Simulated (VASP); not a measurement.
The system is Zr3AlN3.

```
Zr Al N
1.0
     3.17655    0.00467    0.03810
    -1.58423    2.81155   -0.03330
     0.12561   -0.05426   10.53682
Zr Al N
3 1 3
Direct
  0.31125 0.65422 0.74842
  0.69623 0.40399 0.49710
  0.33905 0.65997 0.24689
  0.98269 0.99671 0.98586
  0.66244 0.28049 0.88422
  0.02667 0.99890 0.64057
  0.98168 0.00573 0.37692
```

```yaml
Program: VASP 6.6.1
Task: relaxation of cell and atoms
Functional: PBE
Potentials_or_basis: VASP PAW PBE potentials, release 64 (Zr_sv, Al, N)
Cutoff: 600 eV
k_mesh: 6 × 6 × 2
Occupations: gaussian, width 0.2 eV
Spin: no spin polarisation
```

At the start: pressure 0.7 GPa; volume 13.45 Å³/atom.

Question: Where does the relaxation end?

Answer: Over 15 steps the energy falls by 97.2 meV/atom and the volume is 13.05 Å³/atom (-3.0 %); space group P1 (No. 1, to 0.1 Å) before, Cm (No. 8, to 0.1 Å).

Step by step:
| step | energy change (eV) | largest force (eV/Å) | pressure (GPa) | volume (Å³) |
| --- | --- | --- | --- | --- |
| 1 | 0.0000 | 1.9187 | 0.72 | 94.17 |
| 2 | -0.4524 | 0.7159 | -4.47 | 94.96 |
| 3 | -0.4796 | 0.6519 | -5.50 | 95.20 |
| 4 | -0.5364 | 0.7601 | 7.15 | 88.88 |
| 5 | -0.5876 | 0.6074 | 1.59 | 91.35 |
| 6 | -0.6537 | 0.3302 | 0.47 | 91.37 |
| 7 | -0.6556 | 0.3713 | 0.31 | 91.37 |
| 8 | -0.6744 | 0.1980 | -0.71 | 91.72 |
| 9 | -0.6755 | 0.1607 | -1.00 | 91.82 |
| 10 | -0.6765 | 0.1312 | 1.33 | 90.77 |
| 11 | -0.6784 | 0.1161 | 0.27 | 91.24 |
| 12 | -0.6799 | 0.0535 | 0.07 | 91.29 |
| 13 | -0.6800 | 0.0474 | 0.02 | 91.31 |
| 14 | -0.6803 | 0.0257 | -0.07 | 91.33 |
| 15 | -0.6804 | 0.0247 | -0.15 | 91.36 |

Final structure:
```yaml
crystal:
  lattice:
    - [3.16776, 0.00192, -0.00141]
    - [-1.58323, 2.74973, 0.02117]
    - [-0.00673, 0.07921, 10.48543]
  atoms:
    - { symbol: Zr, position: [0.32898, 0.65537, 0.75523] }
    - { symbol: Zr, position: [0.67037, 0.33989, 0.49661] }
    - { symbol: Zr, position: [0.34165, 0.68610, 0.23856] }
    - { symbol: Al, position: [0.99438, 0.99180, 0.99938] }
    - { symbol: N, position: [0.65843, 0.31535, 0.89390] }
    - { symbol: N, position: [0.99937, 0.99697, 0.63216] }
    - { symbol: N, position: [0.00682, 0.01452, 0.36416] }
```

Caveat: the k points lie up to 0.38 Å⁻¹ apart in the final cell, too coarse for converged energies and pressures of a metal.

Time and hardware: the PBE cell relaxation behind this (7 atoms in its input) took 42 min on one MPI rank of virtual AMD Turin. Launch command: `mpirun -np 1 vasp_std > vasp.out`. The host was shared with other jobs, which can slow a run.
